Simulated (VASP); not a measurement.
# C32O (a cell with a defect) in VASP: single point with PBE+D3(BJ)

Aim: the single point of C32O (a cell with a defect) with PBE+D3(BJ).

Everything below comes from runs of VASP 6.6.1. Logs are shortened: lines on timing, memory, paths and dates and some standing lists are left out, and cuts for length are marked.

## Step 1: The cell of the first run

The cell holds a defect, 33 atoms: a = 6.613 Å, b = 6.619 Å, c = 6.619 Å, α = 96.28°, β = 96.34°, γ = 96.34°.

## Step 2: Single point, PBE+D3(BJ)

Contents of INCAR:

```
PREC = Accurate
ENCUT = 1000
EDIFF = 1E-6
ISMEAR = 0
SIGMA = 0.02
LREAL = Auto
LASPH = True
NELM = 120
ALGO = Normal
ISIF = 2
LWAVE = False
LCHARG = True
GGA = PE
IVDW = 12
LELF = True
LVHAR = True
NBANDS = 89
GGA_COMPAT = False
```

Contents of KPOINTS:

```
Automatic mesh
0
Gamma
  2 2 2
  0.5 0.5 0.5
```

Contents of POSCAR:

```
C32O
1.0
    5.6709571555      0.0000000000     -3.4026574436
   -2.8677434780     -4.9298468454     -3.3594911955
   -2.8677434780      4.9298468454     -3.3594911955
C O
32 1
Direct
    0.4170853304      0.0420348227      0.5412387690
    0.6488257717      0.7755485847      0.5238738291
    0.9005165470      0.5238975309      0.5239119329
    0.4161385346      0.2911603965      0.2911632364
    0.1670350832      0.2920833199      0.5412261510
    0.6662467109      0.0420693642      0.2921245969
    0.9147995857      0.7898211734      0.2907738242
    0.4170612041      0.5412224114      0.0420184651
    0.1670107804      0.5412216868      0.2920745959
    0.6662360569      0.2921110689      0.0420761209
    0.9263834032      0.0589781300      0.0589726532
    0.4157287467      0.7898004717      0.7897870839
    0.1839303993      0.8013257315      0.0589089557
    0.6488640105      0.5238970253      0.7755539304
    0.9147922146      0.2907344821      0.7898013045
    0.1839271626      0.0589115695      0.8013299680
    0.5766633257      0.9514928658      0.4516905236
    0.8168354902      0.6918850725      0.4392021719
    0.0764805094      0.4517249471      0.4517166304
    0.5840301279      0.2094504842      0.2094425732
    0.3344102771      0.2094287872      0.4590136199
    0.8382822657      0.9657953254      0.2154908807
    0.0907364822      0.7132420045      0.2154316106
    0.5766942350      0.4517274418      0.9515038197
    0.3343848799      0.4589841714      0.2093940647
    0.8382683447      0.2154385680      0.9657730340
    0.0752220514      0.9502844140      0.9502736632
    0.5641162467      0.6918533213      0.6918492644
    0.3404204751      0.7132410631      0.9657312599
    0.8168396426      0.4392068668      0.6918851018
    0.0907283029      0.2154158711      0.7132297134
    0.3404588961      0.9657451584      0.7132442108
    0.9371408903      0.8120641860      0.8121319366
```

Potentials or basis: VASP PAW PBE potentials, release 64 (C_h, O_h).

Command:

```sh
cat potpaw_PBE.64/C_h/POTCAR potpaw_PBE.64/O_h/POTCAR > POTCAR
mpirun -np 1 vasp_std > vasp.out
```

OUTCAR:

```text
PREC = Accurate
   ENCUT = 1000
   EDIFF = 1E-6
   ISMEAR = 0
   LREAL = Auto
   LASPH = True
   NELM = 120
   ISIF = 2
   GGA = PE
   IVDW = 12
 IVDW          = 12

 ion  position               nearest neighbor table
   1  0.417  0.042  0.541-  32 1.42  21 1.42  17 1.42
   2  0.649  0.776  0.524-  17 1.42  28 1.44  18 1.44
   3  0.901  0.524  0.524-  19 1.42  30 1.44  18 1.44
   4  0.416  0.291  0.291-  21 1.42  25 1.42  20 1.42
   5  0.167  0.292  0.541-  31 1.42  21 1.42  19 1.42
   6  0.666  0.042  0.292-  22 1.42  20 1.42  17 1.42
[... 18 lines left out ...]
  25  0.334  0.459  0.209-   4 1.42   9 1.42   8 1.42
  26  0.838  0.215  0.966-  11 1.41  10 1.42  15 1.44
  27  0.075  0.950  0.950-  33 1.40  16 1.48  13 1.48  11 1.48
  28  0.564  0.692  0.692-  12 1.41   2 1.44  14 1.44
  29  0.340  0.713  0.966-  13 1.41   8 1.42  12 1.44
  30  0.817  0.439  0.692-  15 1.41   3 1.44  14 1.44
  31  0.091  0.215  0.713-  16 1.41   5 1.42  15 1.44
  32  0.340  0.966  0.713-  16 1.41   1 1.42  12 1.44
  33  0.937  0.812  0.812-  27 1.40

  LATTYP: Found a base centered monoclinic cell.
 ALAT       =     8.8340554103
 B/A-ratio  =     1.1161005034
 C/A-ratio  =     0.7486322134
 COS(beta)  =    -0.1654005518

  Lattice vectors:

 A1 = (  -2.8677434780,  -4.9298468454,  -3.3594911955)
 A2 = (  -2.8677434780,   4.9298468454,  -3.3594911955)
 A3 = (   5.6709571555,   0.0000000000,  -3.4026574436)

Analysis of symmetry for initial positions (statically):
=====================================================================
 Subroutine PRICEL returns:
 Original cell was already a primitive cell.

 Routine SETGRP: Setting up the symmetry group for a
 base centered monoclinic supercell.

 Subroutine GETGRP returns: Found  1 space group operations
 (whereof  1 operations were pure point group operations)
 out of a pool of  4 trial point group operations.

The static configuration has the point symmetry C_1 .

Analysis of symmetry for dynamics (positions and initial velocities):
=====================================================================
 Subroutine PRICEL returns:
 Original cell was already a primitive cell.

 Routine SETGRP: Setting up the symmetry group for a
 base centered monoclinic supercell.

 Subroutine GETGRP returns: Found  1 space group operations
 (whereof  1 operations were pure point group operations)
 out of a pool of  4 trial point group operations.

The dynamic configuration has the point symmetry C_1 .

 Subroutine INISYM returns: Found  1 space group operations
 (whereof  1 operations are pure point group operations),
 and found     1 'primitive' translations

----------------------------------------------------------------------------------------

                                     Primitive cell

  volume of cell :     284.0526

  direct lattice vectors                    reciprocal lattice vectors
     5.670957156  0.000000000 -3.402657444     0.116610618  0.000000000 -0.099541663
    -2.867743478 -4.929846845 -3.359491195    -0.059054477 -0.101423029 -0.098421722
    -2.867743478  4.929846845 -3.359491195    -0.059054477  0.101423029 -0.098421722

  length of vectors
     6.613458455  6.619178474  6.619178474     0.153318554  0.153169506  0.153169506

  position of ions in fractional coordinates (direct lattice)
     0.417085330  0.042034823  0.541238769
     0.648825772  0.775548585  0.523873829
     0.900516547  0.523897531  0.523911933
     0.416138535  0.291160396  0.291163236
     0.167035083  0.292083320  0.541226151
     0.666246711  0.042069364  0.292124597
[... 25 lines left out ...]
     0.340458896  0.965745158  0.713244211
     0.937140890  0.812064186  0.812131937

  ion indices of the primitive-cell ions
   primitive index   ion index
                 1           1
                 2           2
                 3           3
                 4           4
                 5           5
                 6           6
[... 25 lines left out ...]
                32          32
                33          33

----------------------------------------------------------------------------------------

 KPOINTS: Automatic mesh

Automatic generation of k-mesh.
 Grid dimensions read from file:
 generate k-points for:    2    2    2

 Generating k-lattice:

  Cartesian coordinates                     Fractional coordinates (reciprocal lattice)
     0.058305309  0.000000000 -0.049770831     0.500000000 -0.000000000 -0.000000000
    -0.029527238 -0.050711515 -0.049210861     0.000000000  0.500000000  0.000000000
    -0.029527238  0.050711515 -0.049210861     0.000000000  0.000000000  0.500000000

  Length of vectors
     0.076659277  0.076584753  0.076584753

  Shift w.r.t. Gamma in fractional coordinates (k-lattice)
     0.500000000  0.500000000  0.500000000

 Subroutine IBZKPT returns following result:
 ===========================================

 Found      4 irreducible k-points:

 Following reciprocal coordinates:
            Coordinates               Weight
  0.250000  0.250000  0.250000      2.000000
 -0.250000  0.250000  0.250000      2.000000
  0.250000 -0.250000  0.250000      2.000000
 -0.250000 -0.250000  0.250000      2.000000
   k-points           NKPTS =      4   k-points in BZ     NKDIM =      4   number of bands    NBANDS=     89
   number of dos      NEDOS =    301   number of ions     NIONS =     33
   total plane-waves  NPLWV = 343000
   dimension x,y,z NGX =    70 NGY =   70 NGZ =   70
   dimension x,y,z NGXF=   140 NGYF=  140 NGZF=  140
   ions per type =              32   1
   NGX,Y,Z   is equivalent  to a cutoff of  17.60, 17.58, 17.58 a.u.
   NGXF,Y,Z  is equivalent  to a cutoff of  35.19, 35.16, 35.16 a.u.
 SYSTEM =  unknown system
   PREC   = accura    normal or accurate (medium, high low for compatibility)
   ISTART =      0    job   : 0-new  1-cont  2-samecut
   ICHARG =      2    charge: 1-file 2-atom 10-const
   ISPIN  =      1    spin polarized calculation?
   LNONCOLLINEAR =      F non collinear calculations
   LSORBIT =      F    spin-orbit coupling
   LASPH  =      T    aspherical Exc in radial PAW
   ENCUT  = 1000.0 eV  73.50 Ry    8.57 a.u.  17.05 17.07 17.07*2*pi/ulx,y,z
   NELM   =    120;   NELMIN=  2; NELMDL= -5     # of ELM steps
   EDIFF  = 0.1E-05   stopping-criterion for ELM
   LREAL  =      T    real-space projection
   EDIFFG = 0.1E-04   stopping-criterion for IOM
   NSW    =      0    number of steps for IOM
   IBRION =     -1    ionic relax: 0-MD 1-quasi-New 2-CG
   NFREE  =      0    steps in history (QN), initial steepest desc. (CG)
   ISIF   =      2    stress and relaxation
   ISYM   =      2    0-nonsym 1-usesym 2-fastsym
   POTIM  = 0.5000    time-step for ionic-motion
   TEBEG  =    0.0;   TEEND  =   0.0 temperature during run
   PSTRESS=    0.0 pullay stress
   NELECT =     134.0000    total number of electrons
   NUPDOWN=      -1.0000    fix difference up-down
   EMIN   =  10.00;   EMAX   =-10.00  energy-range for DOS
   EFERMI =   0.00;   METHOD = LEGACY
   ISMEAR =     0;   SIGMA  =   0.02  broadening in eV -4-tet -1-fermi 0-gaus
   EFERMI_NEDOS =   21; number of points for ismear=-14 and -15
   IALGO  =     38    algorithm
   IMIX   =      4    mixing-type and parameters
     AMIX     =   0.40;   BMIX     =  1.00
     AMIX_MAG =   1.60;   BMIX_MAG =  1.00
  volume/ion in A,a.u.               =       8.61        58.09
  Fermi-wavevector in a.u.,A,eV,Ry     =   1.274413  2.408291 22.097606  1.624128
  Thomas-Fermi vector in A             =   2.407182
   LORBIT       =      0    0 simple, 1 ext, 2 COOP (PROOUT), +10 PAW based schemes
   GGA     = PE    functional components
   LHFCALC =     F    Hartree Fock is set to
   AEXX    =    0.0000 exact exchange contribution
   IVDW    =    12    specifies the selected vdW correction
   LEPSILON=     F    determine dielectric tensor
   LRPA    =     F    only Hartree local field effects (RPA)
 non-spin polarized calculation
 Gauss-broadening in eV      SIGMA  =   0.02
  energy-cutoff  :     1000.00
  volume of cell :      284.05
 maximum number of plane-waves:     20411
 NGX is ok and might be reduce to    70

 number of electron     134.0000000 magnetization

 Free energy of the ion-electron system (eV)
  ---------------------------------------------------
  ext. energy  EPLUGINS =         0.00000000
  ---------------------------------------------------
  free energy    TOTEN  =      -297.86578647 eV

  energy without entropy =     -297.86578647  energy(sigma->0) =     -297.86578647

 E-fermi :   5.0277     XC(G=0): -10.5680

 val. band max:        4.9016150810   @ k =   0.2500   0.2500   0.2500
 cond. band min:       5.4795073044   @ k =   0.2500   0.2500   0.2500
 fundamental gap:      0.5778922234
 Fermi energy:         5.0276576462

 k-point     1 :       0.2500    0.2500    0.2500
  band No.  band energies     occupation
      1     -15.1655      2.00000
      2     -13.7271      2.00000
      3     -12.6066      2.00000
      4     -12.6064      2.00000
      5     -12.4478      2.00000
      6     -12.3604      2.00000
[... 71 lines left out ...]
     78      12.2174      0.00000
     79      12.2201      0.00000

 k-point     2 :      -0.2500    0.2500    0.2500
  band No.  band energies     occupation
      1     -15.1603      2.00000
      2     -13.5872      2.00000
      3     -13.2723      2.00000
      4     -12.8516      2.00000
      5     -12.4197      2.00000
      6     -11.5194      2.00000
[... 71 lines left out ...]
     78      10.7457      0.00000
     79      11.1311      0.00000

 k-point     3 :       0.2500   -0.2500    0.2500
  band No.  band energies     occupation
      1     -15.1603      2.00000
      2     -13.5872      2.00000
      3     -13.2725      2.00000
      4     -12.8515      2.00000
      5     -12.4195      2.00000
      6     -11.5196      2.00000
[... 71 lines left out ...]
     78      10.7455      0.00000
     79      11.1302      0.00000

 k-point     4 :      -0.2500   -0.2500    0.2500
  band No.  band energies     occupation
      1     -15.1603      2.00000
      2     -13.5873      2.00000
      3     -13.2722      2.00000
      4     -12.8516      2.00000
      5     -12.4195      2.00000
      6     -11.5198      2.00000
[... 71 lines left out ...]
     78      10.7455      0.00000
     79      11.1303      0.00000
 [bands above 79 left out]

------------------------ aborting loop because EDIFF is reached ----------------------------------------

 Edisp (eV)   -5.16164

 E8    (eV) :    -1.4588

  FORCE on cell =-STRESS in cart. coord.  units (eV):
  Direction    XX          YY          ZZ          XY          YZ          ZX
  --------------------------------------------------------------------------------------
  -------------------------------------------------------------------------------------
  Total       1.93634     1.91330     5.22915    -0.00611     0.00109     0.00955
  in kB      10.92175    10.79183    29.49462    -0.03444     0.00613     0.05388
  external pressure =       17.07 kB  Pullay stress =        0.00 kB

 VOLUME and BASIS-vectors are now :
 -----------------------------------------------------------------------------
  energy-cutoff  :     1000.00
  volume of cell :      284.05
      direct lattice vectors                 reciprocal lattice vectors
     5.670957156  0.000000000 -3.402657444     0.116610618  0.000000000 -0.099541663
    -2.867743478 -4.929846845 -3.359491195    -0.059054477 -0.101423029 -0.098421722
    -2.867743478  4.929846845 -3.359491195    -0.059054477  0.101423029 -0.098421722

 POSITION                                       TOTAL-FORCE (eV/Angst)
 -----------------------------------------------------------------------------------
      0.69259      2.46100     -3.37870        -0.000405     -0.007476      0.003598
     -0.04695     -1.24072     -6.57313         0.002811      0.006577     -0.005010
      2.10194      0.00007     -6.58426        -0.005161     -0.004876     -0.002754
      0.68995      0.00001     -3.37229         0.001627     -0.002120     -0.004605
     -1.44247      1.22824     -3.36786        -0.002767     -0.004421      0.003759
      2.81987      1.23273     -3.38973        -0.005500     -0.002934      0.003984
[... 25 lines left out ...]
     -2.88418     -1.24479     -6.79902        -0.011573     -0.000321      0.000953
      0.65671      0.00033     -8.64524        -0.001388     -0.000967      0.043108
 -----------------------------------------------------------------------------------
    total drift:                               -0.001094      0.000169     -0.000340

  FREE ENERGIE OF THE ION-ELECTRON SYSTEM (eV)
  ---------------------------------------------------
  free  energy   TOTEN  =      -303.0274252050 eV

  energy  without entropy=     -303.0274252050  energy(sigma->0) =     -303.02742521
```

It took 16 min on 1 thread of Intel Xeon Platinum 8259CL at 2.50GHz (Skylake/Cascade Lake), shared host; peak memory 0.73 GiB.

What came out:

```
Free energy                : -303.0274 eV
Pressure                   : 1.7 GPa
Largest force              : 0.043 eV/Å
Band gap on the k mesh     : 0.58 eV
Dispersion energy per atom : -0.156 eV
```

Forces in eV/Å, atoms in the order of the input:
```
C    0.000 -0.007  0.004
C    0.003  0.007 -0.005
C   -0.005 -0.005 -0.003
C    0.002 -0.002 -0.005
C   -0.003 -0.004  0.004
C   -0.005 -0.003  0.004
C    0.001  0.005  0.002
C    0.001  0.002  0.002
C    0.003  0.002  0.003
C   -0.001 -0.006  0.003
C    0.008  0.005 -0.004
C    0.005  0.004  0.002
C   -0.007 -0.008 -0.006
C   -0.004 -0.005 -0.004
C   -0.005 -0.008  0.002
C    0.001  0.005 -0.006
C   -0.005 -0.006 -0.006
C   -0.001  0.004  0.000
C    0.012  0.004 -0.003
C   -0.001  0.004  0.008
C    0.002  0.005  0.007
C    0.006 -0.011  0.000
C    0.002 -0.004 -0.001
C   -0.005  0.012 -0.003
C   -0.002 -0.003  0.005
C   -0.001  0.004 -0.002
C    0.000  0.004 -0.039
C    0.005 -0.001 -0.002
C    0.000  0.001  0.000
C    0.003  0.003  0.000
C    0.005  0.004 -0.001
C   -0.012  0.000  0.001
O   -0.001 -0.001  0.043
```

Stress tensor (GPa, compression positive):
```
1.09 0.00 0.01
0.00 1.08 0.00
0.01 0.00 2.95
```

Levels at points of the mesh, in eV from the valence-band top:
```csv
k point,band 64,band 65,band 66,band 67,band 68,band 69,band 70,band 71
"(0.25, 0.25, 0.25)",-1.88,-1.79,0.00,0.00,0.58,2.64,2.64,2.86
```
